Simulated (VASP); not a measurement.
# LiAlO (P-6m2) in VASP: single point with PBE

Aim: the single point of LiAlO with PBE.

All numbers are computed with VASP 6.6.1; they aren't measurements. Logs are shortened: lines on timing, memory, paths and dates and some standing lists are left out, and cuts for length are marked.

## 1. The cell of the first run

Symmetry: P-6m2, No. 187, hexagonal system. Conventional cell: a = 3.243 Å, b = 3.243 Å, c = 4.752 Å, α = 90.00°, β = 90.00°, γ = 120.00°. Li (site symmetry -6m2) has 6 Al at 3.03 Å and 6 O at 3.03 Å and 6 Li at 3.24 Å within 4.0 Å. Within 2.5 Å of Al (site symmetry -6m2) lie 3 O at 1.87 Å. Within 2.5 Å of O (site symmetry -6m2) lie 3 Al at 1.87 Å.

The cell was generated, and may not be a known phase.

## 2. Single point, PBE, collinear spin, ferromagnetic start

Input file INCAR:

```
ALGO = Normal
EDIFF = 1E-6
ENCUT = 750
GGA = PE
GGA_COMPAT = F
ISIF = 2
ISMEAR = 0
ISPIN = 2
LASPH = T
LCHARG = F
LORBIT = 11
LREAL = F
LWAVE = F
MAGMOM = 0 0 1
NBANDS = 17
NELM = 200
PREC = Accurate
SIGMA = 0.1
```

Input file KPOINTS:

```
k-points
0
Gamma
  6 6 4
```

Input file POSCAR:

```
LiAlO
1.0
    3.2427266655      0.0000000000      0.0000000000
   -1.6213633328      2.8082836699      0.0000000000
    0.0000000000      0.0000000000      4.7524000638
Li Al O
1 1 1
Direct
    0.0000000000      0.0000000000      0.0000000000
    0.6666666667      0.3333333333      0.5000000000
    0.3333333333      0.6666666667      0.5000000000
```

Potentials or basis: VASP PAW PBE potentials, release 64 (Li_sv, Al, O).

Run with:

```
$ cat potpaw_PBE.64/Li_sv/POTCAR potpaw_PBE.64/Al/POTCAR potpaw_PBE.64/O/POTCAR > POTCAR
$ mpirun -np 1 vasp_std > vasp.out
```

OUTCAR:

```text
EDIFF = 1E-6
   ENCUT = 750
   GGA = PE
   ISIF = 2
   ISMEAR = 0
   ISPIN = 2
   LASPH = T
   LORBIT = 11
   LREAL = F
   NELM = 200
   PREC = Accurate

 ion  position               nearest neighbor table
   1  0.000  0.000  0.000-
   2  0.667  0.333  0.500-   3 1.87   3 1.87   3 1.87
   3  0.333  0.667  0.500-   2 1.87   2 1.87   2 1.87

  LATTYP: Found a hexagonal cell.
 ALAT       =     3.2427266655
 C/A-ratio  =     1.4655567842

  Lattice vectors:

 A1 = (   3.2427266655,   0.0000000000,   0.0000000000)
 A2 = (  -1.6213633328,   2.8082836699,   0.0000000000)
 A3 = (   0.0000000000,   0.0000000000,   4.7524000638)

Analysis of symmetry for initial positions (statically):
=====================================================================
 Subroutine PRICEL returns:
 Original cell was already a primitive cell.

 Routine SETGRP: Setting up the symmetry group for a
 hexagonal supercell.

 Subroutine GETGRP returns: Found 12 space group operations
 (whereof 12 operations were pure point group operations)
 out of a pool of 24 trial point group operations.

The static configuration has the point symmetry D_3h.

Analysis of symmetry for dynamics (positions and initial velocities):
=====================================================================
 Subroutine PRICEL returns:
 Original cell was already a primitive cell.

 Routine SETGRP: Setting up the symmetry group for a
 hexagonal supercell.

 Subroutine GETGRP returns: Found 12 space group operations
 (whereof 12 operations were pure point group operations)
 out of a pool of 24 trial point group operations.

The dynamic configuration has the point symmetry D_3h.

Analysis of structural, dynamic, and magnetic symmetry:
=====================================================================
 Subroutine PRICEL returns:
 Original cell was already a primitive cell.

 Routine SETGRP: Setting up the symmetry group for a
 hexagonal supercell.

 Subroutine GETGRP returns: Found 12 space group operations
 (whereof 12 operations were pure point group operations)
 out of a pool of 24 trial point group operations.

The overall configuration has the point symmetry D_3h.

 Subroutine INISYM returns: Found 12 space group operations
 (whereof 12 operations are pure point group operations),
 and found     1 'primitive' translations

----------------------------------------------------------------------------------------

                                     Primitive cell

  volume of cell :      43.2777

  direct lattice vectors                    reciprocal lattice vectors
     3.242726666  0.000000000  0.000000000     0.308382452  0.178044692  0.000000000
    -1.621363333  2.808283670  0.000000000     0.000000000  0.356089383  0.000000000
     0.000000000  0.000000000  4.752400064     0.000000000  0.000000000  0.210419995

  length of vectors
     3.242726666  3.242726666  4.752400064     0.356089383  0.356089383  0.210419995

  position of ions in fractional coordinates (direct lattice)
     0.000000000  0.000000000  0.000000000
     0.666666667  0.333333333  0.500000000
     0.333333333  0.666666667  0.500000000

  ion indices of the primitive-cell ions
   primitive index   ion index
                 1           1
                 2           2
                 3           3

----------------------------------------------------------------------------------------

 KPOINTS: k-points

Automatic generation of k-mesh.
 Grid dimensions read from file:
 generate k-points for:    6    6    4

 Generating k-lattice:

  Cartesian coordinates                     Fractional coordinates (reciprocal lattice)
     0.051397075  0.029674115  0.000000000     0.166666667  0.000000000  0.000000000
     0.000000000  0.059348231  0.000000000     0.000000000  0.166666667  0.000000000
     0.000000000  0.000000000  0.052604999     0.000000000  0.000000000  0.250000000

  Length of vectors
     0.059348231  0.059348231  0.052604999

  Shift w.r.t. Gamma in fractional coordinates (k-lattice)
     0.000000000  0.000000000  0.000000000

 Subroutine IBZKPT returns following result:
 ===========================================

 Found     21 irreducible k-points:

 Following reciprocal coordinates:
            Coordinates               Weight
  0.000000  0.000000  0.000000      1.000000
  0.166667  0.000000  0.000000      6.000000
  0.333333 -0.000000  0.000000      6.000000
  0.500000  0.000000  0.000000      3.000000
  0.166667  0.166667  0.000000      6.000000
  0.333333  0.166667  0.000000     12.000000
[... 13 lines left out ...]
  0.333333  0.166667  0.500000     12.000000
  0.333333  0.333333  0.500000      2.000000
   k-points           NKPTS =     21   k-points in BZ     NKDIM =     21   number of bands    NBANDS=     17
   number of dos      NEDOS =    301   number of ions     NIONS =      3
   total plane-waves  NPLWV =  37800
   dimension x,y,z NGX =    30 NGY =   30 NGZ =   42
   dimension x,y,z NGXF=    60 NGYF=   60 NGZF=   84
   ions per type =               1   1   1
   NGX,Y,Z   is equivalent  to a cutoff of  15.38, 15.38, 14.69 a.u.
   NGXF,Y,Z  is equivalent  to a cutoff of  30.76, 30.76, 29.38 a.u.
 SYSTEM =  unknown system
   PREC   = accura    normal or accurate (medium, high low for compatibility)
   ISTART =      0    job   : 0-new  1-cont  2-samecut
   ICHARG =      2    charge: 1-file 2-atom 10-const
   ISPIN  =      2    spin polarized calculation?
   LNONCOLLINEAR =      F non collinear calculations
   LSORBIT =      F    spin-orbit coupling
   LASPH  =      T    aspherical Exc in radial PAW
   ENCUT  =  750.0 eV  55.12 Ry    7.42 a.u.   7.24  7.24 10.61*2*pi/ulx,y,z
   NELM   =    200;   NELMIN=  2; NELMDL= -5     # of ELM steps
   EDIFF  = 0.1E-05   stopping-criterion for ELM
   LREAL  =      F    real-space projection
   EDIFFG = 0.1E-04   stopping-criterion for IOM
   NSW    =      0    number of steps for IOM
   IBRION =     -1    ionic relax: 0-MD 1-quasi-New 2-CG
   NFREE  =      0    steps in history (QN), initial steepest desc. (CG)
   ISIF   =      2    stress and relaxation
   ISYM   =      2    0-nonsym 1-usesym 2-fastsym
   POTIM  = 0.5000    time-step for ionic-motion
   TEBEG  =    0.0;   TEEND  =   0.0 temperature during run
   PSTRESS=    0.0 pullay stress
   NELECT =      12.0000    total number of electrons
   NUPDOWN=      -1.0000    fix difference up-down
   EMIN   =  10.00;   EMAX   =-10.00  energy-range for DOS
   EFERMI =   0.00;   METHOD = LEGACY
   ISMEAR =     0;   SIGMA  =   0.10  broadening in eV -4-tet -1-fermi 0-gaus
   EFERMI_NEDOS =   21; number of points for ismear=-14 and -15
   IALGO  =     38    algorithm
   IMIX   =      4    mixing-type and parameters
     AMIX     =   0.40;   BMIX     =  1.00
     AMIX_MAG =   1.60;   BMIX_MAG =  1.00
  volume/ion in A,a.u.               =      14.43        97.35
  Fermi-wavevector in a.u.,A,eV,Ry     =   1.067531  2.017341 15.505503  1.139622
  Thomas-Fermi vector in A             =   2.203150
   LORBIT       =     11    0 simple, 1 ext, 2 COOP (PROOUT), +10 PAW based schemes
   GGA     = PE    functional components
   LHFCALC =     F    Hartree Fock is set to
   AEXX    =    0.0000 exact exchange contribution
   IVDW    =     0    specifies the selected vdW correction
   LEPSILON=     F    determine dielectric tensor
   LRPA    =     F    only Hartree local field effects (RPA)
 spin polarized calculation
 Gauss-broadening in eV      SIGMA  =   0.10
  energy-cutoff  :      750.00
  volume of cell :       43.28
 maximum number of plane-waves:      2050
 NGX is ok and might be reduce to    30

 number of electron      12.0000000 magnetization      -0.0069080

 number of electron      12.0000000 magnetization       0.0000593

 Free energy of the ion-electron system (eV)
  ---------------------------------------------------
  ext. energy  EPLUGINS =         0.00000000
  ---------------------------------------------------
  free energy    TOTEN  =       -13.92595760 eV

  energy without entropy =      -13.92058471  energy(sigma->0) =      -13.92327115

 E-fermi :   4.5431     XC(G=0):  -8.9815

 val. band max:        4.4185557691   @ k =   0.3333   0.1667   0.2500
 cond. band min:       4.5780378652   @ k =   0.3333   0.3333   0.5000
 fundamental gap:      0.1594820961
 Fermi energy:         4.5430700301

 spin component 1

 k-point     1 :       0.0000    0.0000    0.0000
  band No.  band energies     occupation
      1     -41.7449      1.00000
      2     -16.8625      1.00000
      3      -2.0476      1.00000
      4      -1.9385      1.00000
      5      -1.9385      1.00000
      6       0.8456      1.00000
[... 9 lines left out ...]
     16      18.5392      0.00000
     17      20.4182      0.00000

 k-point     2 :       0.1667    0.0000    0.0000
  band No.  band energies     occupation
      1     -41.7434      1.00000
      2     -16.7326      1.00000
      3      -2.9303      1.00000
      4      -2.0666      1.00000
      5      -1.8011      1.00000
      6       1.7946      1.00000
[... 9 lines left out ...]
     16      19.6060      0.00000
     17      19.8612      0.00000

 k-point     3 :       0.3333   -0.0000    0.0000
  band No.  band energies     occupation
      1     -41.7403      1.00000
      2     -16.4563      1.00000
      3      -4.2460      1.00000
      4      -2.3065      1.00000
      5      -1.2337      1.00000
      6       3.2475      1.00000
[... 332 lines left out ...]
 k-point    20 :       0.3333    0.1667    0.5000
  band No.  band energies     occupation
      1     -41.7387      1.00000
      2     -16.3072      1.00000
      3      -4.4385      1.00000
      4      -2.9040      1.00000
      5      -1.1411      1.00000
      6       4.3850      0.98730
[... 9 lines left out ...]
     16      20.2155      0.00000
     17      20.4898      0.00000

 k-point    21 :       0.3333    0.3333    0.5000
  band No.  band energies     occupation
      1     -41.7380      1.00000
      2     -16.2343      1.00000
      3      -4.0200      1.00000
      4      -3.8083      1.00000
      5      -0.9316      1.00000
      6       4.5780      0.31047
[... 9 lines left out ...]
     16      19.7311      0.00000
     17      20.6545      0.00000
 Fermi energy:         4.5430700301

 spin component 2

 k-point     1 :       0.0000    0.0000    0.0000
  band No.  band energies     occupation
      1     -41.7450      1.00000
      2     -16.8625      1.00000
      3      -2.0477      1.00000
      4      -1.9386      1.00000
      5      -1.9386      1.00000
      6       0.8458      1.00000
[... 9 lines left out ...]
     16      18.5396      0.00000
     17      20.4183      0.00000

 k-point     2 :       0.1667    0.0000    0.0000
  band No.  band energies     occupation
      1     -41.7434      1.00000
      2     -16.7326      1.00000
      3      -2.9303      1.00000
      4      -2.0667      1.00000
      5      -1.8011      1.00000
      6       1.7948      1.00000
[... 9 lines left out ...]
     16      19.6062      0.00000
     17      19.8614      0.00000

 k-point     3 :       0.3333   -0.0000    0.0000
  band No.  band energies     occupation
      1     -41.7403      1.00000
      2     -16.4563      1.00000
      3      -4.2460      1.00000
      4      -2.3065      1.00000
      5      -1.2338      1.00000
      6       3.2476      1.00000
[... 332 lines left out ...]
 k-point    20 :       0.3333    0.1667    0.5000
  band No.  band energies     occupation
      1     -41.7388      1.00000
      2     -16.3073      1.00000
      3      -4.4384      1.00000
      4      -2.9040      1.00000
      5      -1.1413      1.00000
      6       4.3851      0.98724
[... 9 lines left out ...]
     16      20.2157      0.00000
     17      20.4898      0.00000

 k-point    21 :       0.3333    0.3333    0.5000
  band No.  band energies     occupation
      1     -41.7380      1.00000
      2     -16.2343      1.00000
      3      -4.0200      1.00000
      4      -3.8083      1.00000
      5      -0.9317      1.00000
      6       4.5782      0.30950
[... 9 lines left out ...]
     16      19.7311      0.00000
     17      20.6546      0.00000

------------------------ aborting loop because EDIFF is reached ----------------------------------------

  FORCE on cell =-STRESS in cart. coord.  units (eV):
  Direction    XX          YY          ZZ          XY          YZ          ZX
  --------------------------------------------------------------------------------------
  -------------------------------------------------------------------------------------
  Total       -0.1479446     -0.1479446      0.0814232      0.0000000      0.0000000      0.0000000
  in kB       -5.4770345     -5.4770345      3.0143544      0.0000000      0.0000000      0.0000000
  external PRESSURE =      -2.6465715 kB  Pullay stress =       0.0000000 kB

 VOLUME and BASIS-vectors are now :
 -----------------------------------------------------------------------------
  energy-cutoff  :      750.00
  volume of cell :       43.28
      direct lattice vectors                 reciprocal lattice vectors
     3.242726666  0.000000000  0.000000000     0.308382452  0.178044692  0.000000000
    -1.621363333  2.808283670  0.000000000     0.000000000  0.356089383  0.000000000
     0.000000000  0.000000000  4.752400064     0.000000000  0.000000000  0.210419995

 POSITION                                       TOTAL-FORCE (eV/Angst)
 -----------------------------------------------------------------------------------
      0.00000      0.00000      0.00000        -0.000000     -0.000000      0.000000
      1.62136      0.93609      2.37620         0.000000      0.000000      0.000000
     -0.00000      1.87219      2.37620        -0.000000      0.000000      0.000000
 -----------------------------------------------------------------------------------
    total drift:                               -0.000000      0.000000     -0.000000

  FREE ENERGIE OF THE ION-ELECTRON SYSTEM (eV)
  ---------------------------------------------------
  free  energy   TOTEN  =       -13.9259575977 eV

  energy  without entropy=      -13.9205847115  energy(sigma->0) =      -13.92327115

 total charge

# of ion       s       p       d       tot
------------------------------------------
    1        2.028   0.051   0.000   2.079
    2        0.368   0.340   0.000   0.708
    3        1.588   3.495   0.000   5.083
--------------------------------------------------
tot          3.984   3.886   0.000   7.870

 magnetization (x)

# of ion       s       p       d       tot
------------------------------------------
    1       -0.000  -0.000   0.000  -0.000
    2        0.000   0.000   0.000   0.000
    3        0.000   0.000   0.000   0.000
--------------------------------------------------
tot          0.000   0.000   0.000   0.000
```

Run time: 54 s. Hardware: 1 thread of Intel Xeon (Emerald Rapids), shared host; peak memory 0.23 GiB.

Results:

```
Free energy                                           : -13.9260 eV
Pressure                                              : -0.3 GPa
Band gap on the k mesh                                : zero (filled and empty bands overlap)
Net moment                                            : 0.00 μB per cell
Valence electrons inside the program's atomic spheres : Li 2.08; Al 0.71; O 5.08
```

Caveat: the k points lie up to 0.37 Å⁻¹ apart, too coarse for converged energies and pressures of a metal.

The gap in the log of VASP goes by the Fermi energy; the results here count the filled bands.